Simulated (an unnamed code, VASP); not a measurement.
# Bi in VASP and in the unnamed code

```
Bi
1.0
     3.22219   -4.55225    0.00000
     3.22219    4.55225    0.00000
     0.00000    0.00000    4.55898
Bi
4
Direct
  0.12500 0.87500 0.25001
  0.62500 0.37500 0.24999
  0.87500 0.12500 0.74999
  0.37500 0.62500 0.75001
```

Alike in both runs: functional PBEsol; k mesh 10 × 10 × 10; occupations gaussian, width 0.1 eV; no spin polarisation.

The unnamed code relaxed the structure, and its values are those at the end. VASP's run is a single point on that final structure, the one shown.

|  | VASP | unnamed code |
| --- | --- | --- |
| version | VASP 6.6.1 | unnamed code |
| potentials or method | VASP PAW PBE potentials, release 64 (Bi_d) | scalar-relativistic, plane waves, PAW |
| plane-wave cutoff (eV) | 520 | 420 |
| valence electrons in the cell | 60 | 60 |

|  | VASP | unnamed code | unnamed code less VASP |
| --- | --- | --- | --- |
| gap on the k mesh at the Fermi level (eV) | none | none | - |
| pressure (GPa) | -0.2 | 0.0 | +0.19 |

VASP's potentials were made for PBE, not for PBEsol. A gap of «none» marks a metal or a gap that the smearing closes.

Neither program's run includes spin-orbit coupling.
